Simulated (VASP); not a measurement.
# WSeS in VASP: single point with PBEsol+D3(BJ)

Aim: the single point of WSeS with PBEsol+D3(BJ).

All numbers are computed with VASP 6.6.1; they aren't measurements. Logs are shortened: lines on timing, memory, paths and dates and some standing lists are left out, and cuts for length are marked.

### Step 1. The cell of the first run

The cell holds a slab with vacuum, 3 atoms: a = 3.149 Å, b = 3.149 Å, c = 24.520 Å, α = 90.00°, β = 90.00°, γ = 120.00°.

### Step 2. Single point, PBEsol+D3(BJ)

INCAR

```
SYSTEM = WSeS
  ALGO = Normal
  DIPOL = 0.5 0.5 0.618
  EDIFF = 1E-6
  ENCUT = 400
  GGA = PS
  GGA_COMPAT = .False.
  IDIPOL = 3
  ISIF = 2
  ISMEAR = 0
  IVDW = 12
  LASPH = .True.
  LCHARG = .False.
  LDIPOL = .True.
  LREAL = .False.
  LWAVE = .False.
  NBANDS = 20
  NELM = 120
  NELMDL = -8
  PREC = Accurate
  SIGMA = 0.04
```

KPOINTS

```
k-points
0
Gamma
  12 12 1
  0 0 0
```

POSCAR

```
WSeS
1.0
    3.1491125346      0.0000000000      0.0000000000
   -1.5745562673      2.7272114543      0.0000000000
    0.0000000000      0.0000000000     24.5200000000
S W Se
1 1 1
Direct
    0.3333333333      0.6666666667      0.5523458572
    0.0000000000      0.0000000000      0.6154650784
    0.3333333333      0.6666666667      0.6858239974
```

Potentials or basis: VASP PAW PBE potentials, release 64 (S, W_sv, Se).

Launch:

```bash
cat potpaw_PBE.64/S/POTCAR potpaw_PBE.64/W_sv/POTCAR potpaw_PBE.64/Se/POTCAR > POTCAR
mpirun -np 1 vasp_std > vasp.out
```

OUTCAR:

```text
SYSTEM = WSeS
   EDIFF = 1E-6
   ENCUT = 400
   GGA = PS
   ISIF = 2
   ISMEAR = 0
   IVDW = 12
   LASPH = .True.
   LREAL = .False.
   NELM = 120
   NELMDL = -8
   PREC = Accurate
 IVDW          = 12

 ion  position               nearest neighbor table
   1  0.333  0.667  0.552-   2 2.39   2 2.39   2 2.39
   2  0.000  0.000  0.615-   1 2.39   1 2.39   1 2.39   3 2.51   3 2.51   3 2.51
   3  0.333  0.667  0.686-   2 2.51   2 2.51   2 2.51

  LATTYP: Found a hexagonal cell.
 ALAT       =     3.1491125346
 C/A-ratio  =     7.7863206635

  Lattice vectors:

 A1 = (   3.1491125346,   0.0000000000,   0.0000000000)
 A2 = (  -1.5745562673,   2.7272114543,   0.0000000000)
 A3 = (   0.0000000000,   0.0000000000,  24.5200000000)

Analysis of symmetry for initial positions (statically):
=====================================================================
 Subroutine PRICEL returns:
 Original cell was already a primitive cell.

 Routine SETGRP: Setting up the symmetry group for a
 hexagonal supercell.

 Subroutine GETGRP returns: Found  6 space group operations
 (whereof  6 operations were pure point group operations)
 out of a pool of 24 trial point group operations.

The static configuration has the point symmetry C_3v.

Analysis of symmetry for dynamics (positions and initial velocities):
=====================================================================
 Subroutine PRICEL returns:
 Original cell was already a primitive cell.

 Routine SETGRP: Setting up the symmetry group for a
 hexagonal supercell.

 Subroutine GETGRP returns: Found  6 space group operations
 (whereof  6 operations were pure point group operations)
 out of a pool of 24 trial point group operations.

The dynamic configuration has the point symmetry C_3v.

 Subroutine INISYM returns: Found  6 space group operations
 (whereof  6 operations are pure point group operations),
 and found     1 'primitive' translations

----------------------------------------------------------------------------------------

                                     Primitive cell

  volume of cell :     210.5850

  direct lattice vectors                    reciprocal lattice vectors
     3.149112535  0.000000000  0.000000000     0.317549782  0.183337452  0.000000000
    -1.574556267  2.727211454  0.000000000     0.000000000  0.366674905  0.000000000
     0.000000000  0.000000000 24.520000000     0.000000000  0.000000000  0.040783034

  length of vectors
[... 84 lines left out ...]
   ISIF   =      2    stress and relaxation
   ISYM   =      2    0-nonsym 1-usesym 2-fastsym
   POTIM  = 0.5000    time-step for ionic-motion
   TEBEG  =    0.0;   TEEND  =   0.0 temperature during run
   PSTRESS=    0.0 pullay stress
   NELECT =      26.0000    total number of electrons
   NUPDOWN=      -1.0000    fix difference up-down
   EMIN   =  10.00;   EMAX   =-10.00  energy-range for DOS
   EFERMI =   0.00;   METHOD = LEGACY
   ISMEAR =     0;   SIGMA  =   0.04  broadening in eV -4-tet -1-fermi 0-gaus
   EFERMI_NEDOS =   21; number of points for ismear=-14 and -15
   IALGO  =     38    algorithm
   IMIX   =      4    mixing-type and parameters
     AMIX     =   0.40;   BMIX     =  1.00
     AMIX_MAG =   1.60;   BMIX_MAG =  1.00
  volume/ion in A,a.u.               =      70.20       473.70
  Fermi-wavevector in a.u.,A,eV,Ry     =   0.815186  1.540478  9.041459  0.664528
  Thomas-Fermi vector in A             =   1.925229
   LORBIT       =      0    0 simple, 1 ext, 2 COOP (PROOUT), +10 PAW based schemes
   GGA     = PS    functional components
   LHFCALC =     F    Hartree Fock is set to
   AEXX    =    0.0000 exact exchange contribution
   IVDW    =    12    specifies the selected vdW correction
   LEPSILON=     F    determine dielectric tensor
   LRPA    =     F    only Hartree local field effects (RPA)
 non-spin polarized calculation
 Gauss-broadening in eV      SIGMA  =   0.04
  energy-cutoff  :      400.00
  volume of cell :      210.59
 maximum number of plane-waves:      3854
 NGX is ok and might be reduce to    24
   NGX = 11   NGY = 11   NGZ = 79

 dipolmoment           0.000000      0.000000      0.000017 electrons x Angstroem

 number of electron      25.9999998 magnetization

 dipolmoment           0.000000      0.000000     -0.033021 electrons x Angstroem

 Free energy of the ion-electron system (eV)
  ---------------------------------------------------
  ext. energy  EPLUGINS =         0.00000000
  ---------------------------------------------------
  free energy    TOTEN  =       -24.17784200 eV

  energy without entropy =      -24.17784200  energy(sigma->0) =      -24.17784200

 E-fermi :  -1.9183     XC(G=0):  -3.3143

 val. band max:       -2.2510421708   @ k =   0.3333   0.3333   0.0000
 cond. band min:      -0.5035643642   @ k =   0.1667   0.1667   0.0000
 fundamental gap:      1.7474778065
 Fermi energy:        -1.9183062163

 k-point     1 :       0.0000    0.0000    0.0000
  band No.  band energies     occupation
      1     -76.0629      2.00000
      2     -40.3856      2.00000
      3     -40.1429      2.00000
      4     -40.1429      2.00000
      5     -17.3715      2.00000
      6     -15.7945      2.00000
[... 426 lines left out ...]
     19       4.8393      0.00000
     20       6.9425      0.00000

------------------------ aborting loop because EDIFF is reached ----------------------------------------

 vacuum level on the upper side and lower side of the slab       (xc-potential included)        -0.350         0.331

 Edisp (eV)   -0.83348

 E8    (eV) :    -0.5721

  FORCE on cell =-STRESS in cart. coord.  units (eV):
  Direction    XX          YY          ZZ          XY          YZ          ZX
  --------------------------------------------------------------------------------------
  -------------------------------------------------------------------------------------
  Total       1.13524     1.13524     0.28538    -0.00000     0.00000     0.00000
  in kB       8.63718     8.63718     2.17126    -0.00000     0.00000     0.00000
  external pressure =        6.48 kB  Pullay stress =        0.00 kB

 VOLUME and BASIS-vectors are now :
 -----------------------------------------------------------------------------
  energy-cutoff  :      400.00
  volume of cell :      210.59
      direct lattice vectors                 reciprocal lattice vectors
     3.149112535  0.000000000  0.000000000     0.317549782  0.183337452  0.000000000
    -1.574556267  2.727211454  0.000000000     0.000000000  0.366674905  0.000000000
     0.000000000  0.000000000 24.520000000     0.000000000  0.000000000  0.040783034

 POSITION                                       TOTAL-FORCE (eV/Angst)
 -----------------------------------------------------------------------------------
     -0.00000      1.81814     13.54352        -0.000000      0.000000     -0.112706
      0.00000      0.00000     15.09120        -0.000000      0.000000      0.031232
     -0.00000      1.81814     16.81640         0.000000     -0.000000      0.081473
 -----------------------------------------------------------------------------------
    total drift:                                0.000000     -0.000000      0.000126

  FREE ENERGIE OF THE ION-ELECTRON SYSTEM (eV)
  ---------------------------------------------------
  free  energy   TOTEN  =       -25.0113268093 eV

  energy  without entropy=      -25.0113268093  energy(sigma->0) =      -25.01132681

 vacuum level on the upper side and lower side of the slab         2.721         3.429
```

stdout:

```text
POSCAR found type information on POSCAR S W Se
 POSCAR found :  3 types and       3 ions
 scaLAPACK will be used
 -----------------------------------------------------------------------------
|                                                                             |
|                                                                             |
|     You enforced a specific xc type in the INCAR file but a different       |
|     I HOPE YOU KNOW WHAT YOU ARE DOING!                                     |
|                                                                             |
 -----------------------------------------------------------------------------

 LDA part: xc-table for (Slater+PW92), standard interpolation
 POSCAR, INCAR and KPOINTS ok, starting setup
 FFT: planning ... GRIDC
 FFT: planning ... GRID_SOFT
 FFT: planning ... GRID
 WAVECAR not read
 entering main loop
```

Run time: 1.8 min. Hardware: 1 thread of Intel Xeon Platinum 8259CL at 2.50GHz (Skylake/Cascade Lake), shared host; peak memory 0.32 GiB.

What came out:

- Free energy: -25.0113 eV
- Largest force: 0.113 eV/Å
- Band gap on the k mesh: 1.75 eV (least direct gap 2.09 eV)
- Dispersion energy per atom: -0.278 eV

Forces on the atoms (eV/Å):
```
S    0.000  0.000 -0.113
W    0.000  0.000  0.031
Se   0.000  0.000  0.081
```

Levels at points of the mesh, in eV from the valence-band top:
```
           k point  band 10  band 11  band 12  band 13  band 14  band 15  band 16  band 17
(0.00, 0.00, 0.00)    -2.52    -1.06    -1.06    -0.35     3.19     3.19     3.48     3.48
(0.50, 0.00, 0.00)    -3.19    -2.33    -0.99    -0.77     3.07     3.15     4.02     4.83
```

Caveat: the PAW data sets were made with another functional, which shifts forces and pressure a little; spin-orbit coupling is left out, which moves the levels of the heavy elements.
